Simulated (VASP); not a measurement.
# AcB (P-6m2) in VASP: single point with PBE

Aim: the single point of AcB with PBE.

All numbers are computed with VASP 6.6.1; they aren't measurements. Logs are shortened: lines on timing, memory, paths and dates and some standing lists are left out, and cuts for length are marked.

**1. The cell of the first run**

The structure is hexagonal, space group P-6m2 (No. 187). Conventional cell: a = 4.095 Å, b = 4.095 Å, c = 3.455 Å, α = 90.00°, β = 90.00°, γ = 120.00°. Ac (site symmetry -6m2) has 6 B at 2.93 Å and 2 Ac at 3.46 Å within 3.9 Å. B (site symmetry -6m2) has 6 Ac at 2.93 Å and 2 B at 3.46 Å within 3.9 Å.

**2. Single point, PBE**

POSCAR reads:

```
AcB
1.0
    4.0950249622      0.0000000000      0.0000000000
   -2.0475124811      3.5463956464      0.0000000000
    0.0000000000      0.0000000000      3.4551836005
Ac B
1 1
Direct
    0.0000000000      0.0000000000      0.0000000000
    0.6666666667      0.3333333333      0.5000000000
```

INCAR.step1 reads:

```
SYSTEM = AcB
PREC = Accurate
ENCUT = 520
EDIFF = 1E-6
ISMEAR = 0
SIGMA = 0.05
LREAL = .False.
LASPH = .True.
NELM = 100
ALGO = Fast
ISIF = 2
LWAVE = .False.
LCHARG = .True.
LMAXMIX = 6
GGA = PE
NBANDS = 14
```

KPOINTS.step1 reads:

```
Automatic mesh
0
Gamma
  10 10 10
  0 0 0
```

INCAR.step2 reads:

```
SYSTEM = AcB
PREC = Accurate
ENCUT = 520
EDIFF = 1E-6
ISMEAR = -5
SIGMA = 0.05
LREAL = .False.
LASPH = .True.
NELM = 100
ALGO = Fast
ISIF = 2
LWAVE = .False.
LCHARG = .False.
LMAXMIX = 6
GGA = PE
LORBIT = 11
NBANDS = 14
NEDOS = 2001
ICHARG = 11
```

KPOINTS.step2 reads:

```
Automatic mesh
0
Gamma
  15 15 15
  0 0 0
```

Potentials or basis: VASP PAW PBE potentials, release 64 (Ac, B).

The run is started by

```sh
$ cat potpaw_PBE.64/Ac/POTCAR potpaw_PBE.64/B/POTCAR > POTCAR
$ cp INCAR.step1 INCAR
$ cp KPOINTS.step1 KPOINTS
$ mpirun -np 1 vasp_std > vasp.out
$ cp INCAR.step2 INCAR
$ cp KPOINTS.step2 KPOINTS
$ mpirun -np 1 vasp_std > vasp.out
```

OUTCAR:

```text
SYSTEM = AcB
   PREC = Accurate
   ENCUT = 520
   EDIFF = 1E-6
   ISMEAR = -5
   LREAL = .False.
   LASPH = .True.
   NELM = 100
   ISIF = 2
   GGA = PE
   LORBIT = 11
   ICHARG = 11

 ion  position               nearest neighbor table
   1  0.000  0.000  0.000-
   2  0.667  0.333  0.500-

  LATTYP: Found a hexagonal cell.
 ALAT       =     4.0950249622
 C/A-ratio  =     0.8437515357

  Lattice vectors:

 A1 = (   4.0950249622,   0.0000000000,   0.0000000000)
 A2 = (  -2.0475124811,   3.5463956464,   0.0000000000)
 A3 = (   0.0000000000,   0.0000000000,   3.4551836005)

Analysis of symmetry for initial positions (statically):
=====================================================================
 Subroutine PRICEL returns:
 Original cell was already a primitive cell.

 Routine SETGRP: Setting up the symmetry group for a
 hexagonal supercell.

 Subroutine GETGRP returns: Found 12 space group operations
 (whereof 12 operations were pure point group operations)
 out of a pool of 24 trial point group operations.

The static configuration has the point symmetry D_3h.

Analysis of symmetry for dynamics (positions and initial velocities):
=====================================================================
 Subroutine PRICEL returns:
 Original cell was already a primitive cell.

 Routine SETGRP: Setting up the symmetry group for a
 hexagonal supercell.

 Subroutine GETGRP returns: Found 12 space group operations
 (whereof 12 operations were pure point group operations)
 out of a pool of 24 trial point group operations.

The dynamic configuration has the point symmetry D_3h.

 Subroutine INISYM returns: Found 12 space group operations
 (whereof 12 operations are pure point group operations),
 and found     1 'primitive' translations

----------------------------------------------------------------------------------------

                                     Primitive cell

  volume of cell :      50.1782

  direct lattice vectors                    reciprocal lattice vectors
     4.095024962  0.000000000  0.000000000     0.244198756  0.140988217  0.000000000
    -2.047512481  3.546395646  0.000000000     0.000000000  0.281976435  0.000000000
     0.000000000  0.000000000  3.455183600     0.000000000  0.000000000  0.289420221

  length of vectors
     4.095024962  4.095024962  3.455183600     0.281976435  0.281976435  0.289420221

  position of ions in fractional coordinates (direct lattice)
     0.000000000  0.000000000  0.000000000
     0.666666667  0.333333333  0.500000000

  ion indices of the primitive-cell ions
   primitive index   ion index
                 1           1
                 2           2

----------------------------------------------------------------------------------------

 KPOINTS: Automatic mesh

Automatic generation of k-mesh.
 Grid dimensions read from file:
 generate k-points for:   15   15   15

 Generating k-lattice:

  Cartesian coordinates                     Fractional coordinates (reciprocal lattice)
     0.016279917  0.009399214  0.000000000     0.066666667  0.000000000  0.000000000
     0.000000000  0.018798429  0.000000000     0.000000000  0.066666667  0.000000000
     0.000000000  0.000000000  0.019294681     0.000000000  0.000000000  0.066666667

  Length of vectors
     0.018798429  0.018798429  0.019294681

  Shift w.r.t. Gamma in fractional coordinates (k-lattice)
     0.000000000  0.000000000  0.000000000

 TETIRR: Found   3324 inequivalent tetrahedra from    20250

 Subroutine IBZKPT returns following result:
 ===========================================

 Found    216 irreducible k-points:

 Following reciprocal coordinates:
            Coordinates               Weight
  0.000000  0.000000  0.000000      1.000000
  0.066667 -0.000000  0.000000      6.000000
  0.133333  0.000000  0.000000      6.000000
  0.200000 -0.000000  0.000000      6.000000
  0.266667  0.000000  0.000000      6.000000
  0.333333  0.000000  0.000000      6.000000
[... 16 lines left out ...]
  0.333333  0.200000  0.000000     12.000000
  0.400000  0.200000  0.000000      6.000000
 [... further k-points ...]
   k-points           NKPTS =    216   k-points in BZ     NKDIM =    216   number of bands    NBANDS=     14
   number of dos      NEDOS =   2001   number of ions     NIONS =      2
   total plane-waves  NPLWV =  25200
   dimension x,y,z NGX =    30 NGY =   30 NGZ =   28
   dimension x,y,z NGXF=    60 NGYF=   60 NGZF=   56
   ions per type =               1   1
   NGX,Y,Z   is equivalent  to a cutoff of  12.18, 12.18, 13.47 a.u.
   NGXF,Y,Z  is equivalent  to a cutoff of  24.36, 24.36, 26.94 a.u.
 SYSTEM =  AcB
   PREC   = accura    normal or accurate (medium, high low for compatibility)
   ISTART =      0    job   : 0-new  1-cont  2-samecut
   ICHARG =     11    charge: 1-file 2-atom 10-const
   ISPIN  =      1    spin polarized calculation?
   LNONCOLLINEAR =      F non collinear calculations
   LSORBIT =      F    spin-orbit coupling
   LASPH  =      T    aspherical Exc in radial PAW
   ENCUT  =  520.0 eV  38.22 Ry    6.18 a.u.   7.61  7.61  6.42*2*pi/ulx,y,z
   NELM   =    100;   NELMIN=  2; NELMDL=  0     # of ELM steps
   EDIFF  = 0.1E-05   stopping-criterion for ELM
   LREAL  =      F    real-space projection
   EDIFFG = 0.1E-04   stopping-criterion for IOM
   NSW    =      0    number of steps for IOM
   IBRION =     -1    ionic relax: 0-MD 1-quasi-New 2-CG
   NFREE  =      0    steps in history (QN), initial steepest desc. (CG)
   ISIF   =      2    stress and relaxation
   ISYM   =      2    0-nonsym 1-usesym 2-fastsym
   POTIM  = 0.5000    time-step for ionic-motion
   TEBEG  =    0.0;   TEEND  =   0.0 temperature during run
   PSTRESS=    0.0 pullay stress
   NELECT =      14.0000    total number of electrons
   NUPDOWN=      -1.0000    fix difference up-down
   EMIN   =  10.00;   EMAX   =-10.00  energy-range for DOS
   EFERMI =   0.00;   METHOD = LEGACY
   ISMEAR =    -5;   SIGMA  =   0.05  broadening in eV -4-tet -1-fermi 0-gaus
   EFERMI_NEDOS =   21; number of points for ismear=-14 and -15
   IALGO  =     68    algorithm
   IMIX   =      4    mixing-type and parameters
     AMIX     =   0.40;   BMIX     =  1.00
     AMIX_MAG =   1.60;   BMIX_MAG =  1.00
  volume/ion in A,a.u.               =      25.09       169.31
  Fermi-wavevector in a.u.,A,eV,Ry     =   1.069742  2.021520 15.569811  1.144349
  Thomas-Fermi vector in A             =   2.205431
   LORBIT       =     11    0 simple, 1 ext, 2 COOP (PROOUT), +10 PAW based schemes
   GGA     = PE    functional components
   LHFCALC =     F    Hartree Fock is set to
   AEXX    =    0.0000 exact exchange contribution
   IVDW    =     0    specifies the selected vdW correction
   LEPSILON=     F    determine dielectric tensor
   LRPA    =     F    only Hartree local field effects (RPA)
 non-spin polarized calculation
 RMM-DIIS sequential band-by-band and
 Fermi weights with tetrahedron method with Bloechl corrections
  energy-cutoff  :      520.00
  volume of cell :       50.18
 maximum number of plane-waves:      1375

 number of electron      13.9999999 magnetization

 Free energy of the ion-electron system (eV)
  ---------------------------------------------------
  ext. energy  EPLUGINS =         0.00000000
  ---------------------------------------------------
  free energy    TOTEN  =        -9.29622835 eV

  energy without entropy =       -9.29622835  energy(sigma->0) =       -9.29622835

 E-fermi :   5.8513     XC(G=0):  -9.9262

 val. band max:        5.8983460872   @ k =   0.3333   0.0000   0.2000
 cond. band min:       5.7917046177   @ k =   0.3333   0.2667   0.2000
 fundamental gap:     -0.1066414695
 Fermi energy:         5.8513249366

 k-point     1 :       0.0000    0.0000    0.0000
  band No.  band energies     occupation
      1     -28.9411      2.00000
      2      -8.4121      2.00000
      3      -8.4121      2.00000
      4      -7.8392      2.00000
      5      -1.2317      2.00000
      6       5.2497      2.00000
      7       5.2497      2.00000
      8       5.6291      2.00000
      9       7.9922      0.00000
     10       8.1312      0.00000
     11      10.2650      0.00000
     12      10.2650      0.00000
     13      11.8126      0.00000
     14      11.8127      0.00000

 k-point     2 :       0.0667   -0.0000    0.0000
  band No.  band energies     occupation
      1     -28.9390      2.00000
      2      -8.4658      2.00000
      3      -8.4226      2.00000
      4      -7.8340      2.00000
      5      -1.1424      2.00000
      6       5.0786      2.00000
      7       5.3114      2.00000
      8       5.6928      2.18530
      9       7.9229      0.00000
     10       8.3548      0.00000
     11      10.1753      0.00000
     12      10.2445      0.00000
     13      11.8044      0.00000
     14      11.8189      0.00000

 k-point     3 :       0.1333    0.0000    0.0000
  band No.  band energies     occupation
      1     -28.9330      2.00000
      2      -8.6119      2.00000
      3      -8.4521      2.00000
      4      -7.8191      2.00000
      5      -0.8955      2.00000
      6       4.7247      2.00000
      7       5.4884      2.00000
      8       5.8372      0.67033
      9       7.7381      0.00000
     10       8.8539      0.00000
     11       9.9904      0.00000
     12      10.1959      0.00000
     13      11.7680      0.00000
     14      11.8374      0.00000

 k-point     4 :       0.2000   -0.0000    0.0000
  band No.  band energies     occupation
      1     -28.9242      2.00000
      2      -8.8137      2.00000
      3      -8.4951      2.00000
      4      -7.7971      2.00000
      5      -0.5454      2.00000
      6       4.3649      2.00000
      7       5.7560      1.77289
      8       6.0262     -0.00138
      9       7.4896      0.00000
     10       9.1489      0.00000
     11      10.0901      0.00000
     12      10.1527      0.00000
     13      11.6902      0.00000
     14      11.8678      0.00000

 k-point     5 :       0.2667    0.0000    0.0000
  band No.  band energies     occupation
      1     -28.9141      2.00000
      2      -9.0289      2.00000
      3      -8.5436      2.00000
      4      -7.7715      2.00000
      5      -0.1632      2.00000
      6       4.0882      2.00000
      7       6.0728     -0.12350
      8       6.1957      0.00000
      9       7.2311      0.00000
     10       9.0602      0.00000
     11      10.1579      0.00000
[... 276 lines left out ...]
 k-point    22 :       0.2667    0.2000    0.0000
  band No.  band energies     occupation
      1     -28.8949      2.00000
      2      -9.2679      2.00000
      3      -8.7947      2.00000
      4      -7.7227      2.00000
      5       0.6712      2.00000
      6       3.8434      2.00000
      7       6.0151     -0.15066
      8       6.8089      0.00000
      9       6.8324      0.00000
     10       8.8564      0.00000
     11      10.3239      0.00000
     12      10.9930      0.00000
     13      11.1783      0.00000
     14      12.0091      0.00000

 k-point    23 :       0.3333    0.2000    0.0000
  band No.  band energies     occupation
      1     -28.8900      2.00000
      2      -9.3226      2.00000
      3      -8.8583      2.00000
      4      -7.7102      2.00000
      5       0.8839      2.00000
      6       3.8516      2.00000
      7       5.8593      1.18806
      8       6.7413      0.00000
      9       7.0997      0.00000
     10       8.8813      0.00000
     11      10.0082      0.00000
     12      10.8725      0.00000
     13      11.3992      0.00000
     14      12.0111      0.00000

 k-point    24 :       0.4000    0.2000    0.0000
  band No.  band energies     occupation
      1     -28.8883      2.00000
      2      -9.3410      2.00000
      3      -8.8814      2.00000
      4      -7.7058      2.00000
      5       0.9590      2.00000
      6       3.8665      2.00000
      7       5.7884      1.98775
      8       6.7099      0.00000
      9       7.2195      0.00000
     10       8.9616      0.00000
     11       9.7588      0.00000
     12      10.8304      0.00000
     13      11.5900      0.00000
     14      11.9431      0.00000

 [... further k-points ...]
[... 5 lines left out ...]
  --------------------------------------------------------------------------------------
  -------------------------------------------------------------------------------------
  Total        0.0657418      0.0657418     -0.2581990      0.0000000      0.0000000      0.0000000
  in kB        2.0991195      2.0991195     -8.2442327      0.0000000      0.0000000      0.0000000
  external PRESSURE =      -1.3486646 kB  Pullay stress =       0.0000000 kB

 VOLUME and BASIS-vectors are now :
 -----------------------------------------------------------------------------
  energy-cutoff  :      520.00
  volume of cell :       50.18
      direct lattice vectors                 reciprocal lattice vectors
     4.095024962  0.000000000  0.000000000     0.244198756  0.140988217  0.000000000
    -2.047512481  3.546395646  0.000000000     0.000000000  0.281976435  0.000000000
     0.000000000  0.000000000  3.455183600     0.000000000  0.000000000  0.289420221

 POSITION                                       TOTAL-FORCE (eV/Angst)
 -----------------------------------------------------------------------------------
      0.00000      0.00000      0.00000        -0.000000     -0.000000      0.000000
      2.04751      1.18213      1.72759         0.000000      0.000000      0.000000
 -----------------------------------------------------------------------------------
    total drift:                               -0.000002      0.000001      0.000000

  FREE ENERGIE OF THE ION-ELECTRON SYSTEM (eV)
  ---------------------------------------------------
  free  energy   TOTEN  =        -9.2962283529 eV

  energy  without entropy=       -9.2962283529  energy(sigma->0) =       -9.29622835

 total charge

# of ion       s       p       d       f       tot
--------------------------------------------------
    1        2.096   5.491   0.683   0.111   8.382
    2        0.771   0.828   0.000   0.000   1.600
--------------------------------------------------
tot          2.868   6.319   0.683   0.111   9.981
```

Wall time 2.1 min (1 thread of Intel Xeon 6975P-C (Granite Rapids), shared host); peak memory 0.32 GiB.

Results:

| Property | Result |
| --- | --- |
| Valence electrons inside the program's atomic spheres | Ac 8.38; B 1.60 |

Caveat: spin-orbit coupling is left out, which moves the levels of the heavy elements.
